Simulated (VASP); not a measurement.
# TaH (F-43m) in VASP: single point with r2SCAN

Aim: the single point of TaH with r2SCAN.

Everything below comes from runs of VASP 6.6.1. Logs are shortened: lines on timing, memory, paths and dates and some standing lists are left out, and cuts for length are marked.

### 1 The cell of the first run

Symmetry: F-43m, No. 216, cubic system. The conventional cell has a = 4.418 Å, b = 4.418 Å, c = 4.418 Å, α = 90.00°, β = 90.00°, γ = 90.00°. Ta (site symmetry -43m) has 4 H at 1.91 Å within 2.5 Å. H (site symmetry -43m) has 4 Ta at 1.91 Å within 2.5 Å.

### 2 Single point, r2SCAN

The input, POSCAR:

```
TaH
1.0
    0.0000000000      2.2088774776      2.2088774776
    2.2088774776      0.0000000000      2.2088774776
    2.2088774776      2.2088774776      0.0000000000
Ta H
1 1
Direct
    0.2500000000      0.2500000000      0.2500000000
    0.5000000000      0.5000000000      0.5000000000
```

The input, INCAR.step1:

```
SYSTEM = TaH
PREC     = Accurate       ! precision mode
ENCUT    = 550            ! plane-wave cutoff, eV
ISMEAR   = 0              ! smearing method
SIGMA    = 0.1            ! smearing width, eV
LREAL    = .FALSE.        ! projectors in reciprocal space
LASPH    = .TRUE.         ! aspherical terms in the spheres
NELM     = 120            ! most SCF steps
NBANDS   = 13             ! bands
GGA      = PE             ! functional
ALGO     = Normal         ! electronic algorithm
EDIFF    = 1E-5           ! SCF threshold, eV
LWAVE    = .TRUE.         ! write WAVECAR
LCHARG   = .FALSE.        ! write CHGCAR
GGA_COMPAT= .FALSE.
```

The input, INCAR.step2:

```
SYSTEM = TaH
PREC     = Accurate       ! precision mode
ENCUT    = 550            ! plane-wave cutoff, eV
EDIFF    = 1E-6           ! SCF threshold, eV
ISMEAR   = 0              ! smearing method
SIGMA    = 0.1            ! smearing width, eV
LREAL    = .FALSE.        ! projectors in reciprocal space
LASPH    = .TRUE.         ! aspherical terms in the spheres
NELM     = 120            ! most SCF steps
ALGO     = Normal         ! electronic algorithm
ISIF     = 2              ! what is computed and relaxed
LWAVE    = .FALSE.        ! write WAVECAR
LCHARG   = .FALSE.        ! write CHGCAR
METAGGA  = R2SCAN         ! meta-GGA
LMIXTAU  = .TRUE.       
NBANDS   = 13             ! bands
ISTART   = 1            
GGA_COMPAT= .FALSE.
```

The input, KPOINTS:

```
Automatic mesh
0
G
  18 18 18
  0 0 0
```

Potentials or basis: VASP PAW PBE potentials, release 64 (Ta_pv, H).

Launch:

```console
$ cat potpaw_PBE.64/Ta_pv/POTCAR potpaw_PBE.64/H/POTCAR > POTCAR
$ cp INCAR.step1 INCAR
$ mpirun -np 1 vasp_std > vasp.out
$ cp INCAR.step2 INCAR
$ mpirun -np 1 vasp_std > vasp.out
```

OUTCAR:

```text
SYSTEM = TaH
   PREC = Accurate
   ENCUT = 550
   EDIFF = 1E-6
   ISMEAR = 0
   LREAL = .FALSE.
   LASPH = .TRUE.
   NELM = 120
   ISIF = 2
   METAGGA = R2SCAN
   ISTART = 1

 ion  position               nearest neighbor table
   1  0.250  0.250  0.250-   2 1.91   2 1.91   2 1.91   2 1.91
   2  0.500  0.500  0.500-   1 1.91   1 1.91   1 1.91   1 1.91

  LATTYP: Found a face centered cubic cell.
 ALAT       =     4.4177549552

  Lattice vectors:

 A1 = (   0.0000000000,   2.2088774776,   2.2088774776)
 A2 = (   2.2088774776,   0.0000000000,   2.2088774776)
 A3 = (   2.2088774776,   2.2088774776,   0.0000000000)

Analysis of symmetry for initial positions (statically):
=====================================================================
 Subroutine PRICEL returns:
 Original cell was already a primitive cell.

 Routine SETGRP: Setting up the symmetry group for a
 face centered cubic supercell.

 Subroutine GETGRP returns: Found 24 space group operations
 (whereof 24 operations were pure point group operations)
 out of a pool of 48 trial point group operations.

The static configuration has the point symmetry T_d .

Analysis of symmetry for dynamics (positions and initial velocities):
=====================================================================
 Subroutine PRICEL returns:
 Original cell was already a primitive cell.

 Routine SETGRP: Setting up the symmetry group for a
 face centered cubic supercell.

 Subroutine GETGRP returns: Found 24 space group operations
 (whereof 24 operations were pure point group operations)
 out of a pool of 48 trial point group operations.

The dynamic configuration has the point symmetry T_d .

 Subroutine INISYM returns: Found 24 space group operations
 (whereof 24 operations are pure point group operations),
 and found     1 'primitive' translations

----------------------------------------------------------------------------------------

                                     Primitive cell

  volume of cell :      21.5548

  direct lattice vectors                    reciprocal lattice vectors
     0.000000000  2.208877478  2.208877478    -0.226359318  0.226359318  0.226359318
     2.208877478  0.000000000  2.208877478     0.226359318 -0.226359318  0.226359318
     2.208877478  2.208877478  0.000000000     0.226359318  0.226359318 -0.226359318

  length of vectors
     3.123824486  3.123824486  3.123824486     0.392065840  0.392065840  0.392065840

  position of ions in fractional coordinates (direct lattice)
     0.250000000  0.250000000  0.250000000
     0.500000000  0.500000000  0.500000000

  ion indices of the primitive-cell ions
   primitive index   ion index
                 1           1
                 2           2
[... 79 lines left out ...]
   ISYM   =      2    0-nonsym 1-usesym 2-fastsym
   POTIM  = 0.5000    time-step for ionic-motion
   TEBEG  =    0.0;   TEEND  =   0.0 temperature during run
   PSTRESS=    0.0 pullay stress
   NELECT =      12.0000    total number of electrons
   NUPDOWN=      -1.0000    fix difference up-down
   EMIN   =  10.00;   EMAX   =-10.00  energy-range for DOS
   EFERMI =   0.00;   METHOD = LEGACY
   ISMEAR =     0;   SIGMA  =   0.10  broadening in eV -4-tet -1-fermi 0-gaus
   EFERMI_NEDOS =   21; number of points for ismear=-14 and -15
   IALGO  =     38    algorithm
   IMIX   =      4    mixing-type and parameters
     AMIX     =   0.40;   BMIX     =  1.00
     AMIX_MAG =   1.60;   BMIX_MAG =  1.00
  volume/ion in A,a.u.               =      10.78        72.73
  Fermi-wavevector in a.u.,A,eV,Ry     =   1.346750  2.544988 24.677367  1.813735
  Thomas-Fermi vector in A             =   2.474556
   LORBIT       =      0    0 simple, 1 ext, 2 COOP (PROOUT), +10 PAW based schemes
   METAGGA = R2SCAN    functional components
   LHFCALC =     F    Hartree Fock is set to
   AEXX    =    0.0000 exact exchange contribution
   IVDW    =     0    specifies the selected vdW correction
   LEPSILON=     F    determine dielectric tensor
   LRPA    =     F    only Hartree local field effects (RPA)
 non-spin polarized calculation
 Gauss-broadening in eV      SIGMA  =   0.10
  energy-cutoff  :      550.00
  volume of cell :       21.55
 maximum number of plane-waves:       646
   NGX = 11   NGY = 11   NGZ = 11

 number of electron      12.0000001 magnetization

 Free energy of the ion-electron system (eV)
  ---------------------------------------------------
  ext. energy  EPLUGINS =         0.00000000
  ---------------------------------------------------
  free energy    TOTEN  =       -52.14413491 eV

  energy without entropy =      -52.13692553  energy(sigma->0) =      -52.14053022

 E-fermi :   5.3400     XC(G=0): -13.2203

 val. band max:        5.3394622203   @ k =  -0.1111   0.1111   0.0000
 cond. band min:       5.3434143676   @ k =   0.2778   0.1111   0.0000
 fundamental gap:      0.0039521473
 Fermi energy:         5.3399922587

 k-point     1 :       0.0000    0.0000    0.0000
  band No.  band energies     occupation
      1     -30.1935      2.00000
      2     -30.1935      2.00000
      3     -30.1935      2.00000
      4      -5.9309      2.00000
      5       4.9454      2.00000
      6       4.9454      2.00000
      7       4.9454      2.00000
      8       8.0776      0.00000
      9       8.0776      0.00000
     10       9.6160      0.00000
     11      16.2780      0.00000
     12      21.5346      0.00000
     13      21.5346      0.00000
[... 354 lines left out ...]
  band No.  band energies     occupation
      1     -30.5557      2.00000
      2     -30.2632      2.00000
      3     -30.2321      2.00000
      4      -4.3846      2.00000
      5       2.8361      2.00000
      6       5.3695      0.67670
      7       5.5244      0.00910
      8       7.5507      0.00000
      9       8.3884      0.00000
     10      13.1923      0.00000
     11      16.2742      0.00000
     12      17.9369      0.00000
     13      22.7812      0.00000

 [... further k-points ...]
[... 5 lines left out ...]
  --------------------------------------------------------------------------------------
  -------------------------------------------------------------------------------------
  Total       -0.3886324     -0.3886324     -0.3886324     -0.0000000      0.0000000      0.0000000
  in kB      -28.8871529    -28.8871529    -28.8871529     -0.0000000      0.0000000      0.0000000
  external PRESSURE =     -28.8871529 kB  Pullay stress =       0.0000000 kB

 VOLUME and BASIS-vectors are now :
 -----------------------------------------------------------------------------
  energy-cutoff  :      550.00
  volume of cell :       21.55
      direct lattice vectors                 reciprocal lattice vectors
     0.000000000  2.208877478  2.208877478    -0.226359318  0.226359318  0.226359318
     2.208877478  0.000000000  2.208877478     0.226359318 -0.226359318  0.226359318
     2.208877478  2.208877478  0.000000000     0.226359318  0.226359318 -0.226359318

 POSITION                                       TOTAL-FORCE (eV/Angst)
 -----------------------------------------------------------------------------------
      1.10444      1.10444      1.10444        -0.000000     -0.000000     -0.000000
      2.20888      2.20888      2.20888         0.000000      0.000000      0.000000
 -----------------------------------------------------------------------------------
    total drift:                               -0.000000     -0.000000     -0.000000

  FREE ENERGIE OF THE ION-ELECTRON SYSTEM (eV)
  ---------------------------------------------------
  free  energy   TOTEN  =       -52.1441349113 eV

  energy  without entropy=      -52.1369255260  energy(sigma->0) =      -52.14053022
```

OUTCAR.step1:

```text
SYSTEM = TaH
   PREC = Accurate
   ENCUT = 550
   ISMEAR = 0
   LREAL = .FALSE.
   LASPH = .TRUE.
[... 605 lines left out ...]
      1.10444      1.10444      1.10444         0.000000      0.000000      0.000000
      2.20888      2.20888      2.20888        -0.000000     -0.000000     -0.000000
 -----------------------------------------------------------------------------------
    total drift:                               -0.000000     -0.000000      0.000000

  FREE ENERGIE OF THE ION-ELECTRON SYSTEM (eV)
  ---------------------------------------------------
  free  energy   TOTEN  =       -15.2626278868 eV

  energy  without entropy=      -15.2553172802  energy(sigma->0) =      -15.25897258
```

It took 2.1 min on 1 thread of Intel Xeon 8481C, shared host; peak memory 0.2 GiB.

What came out:

```
Free energy            : -52.1441 eV
Pressure               : -2.9 GPa
Band gap on the k mesh : zero (bands 6 and 7 overlap by 0.80 eV)
```

Caveat: the PAW data sets were made with another functional, which shifts forces and pressure a little; spin-orbit coupling is left out, which moves the levels of the heavy elements.
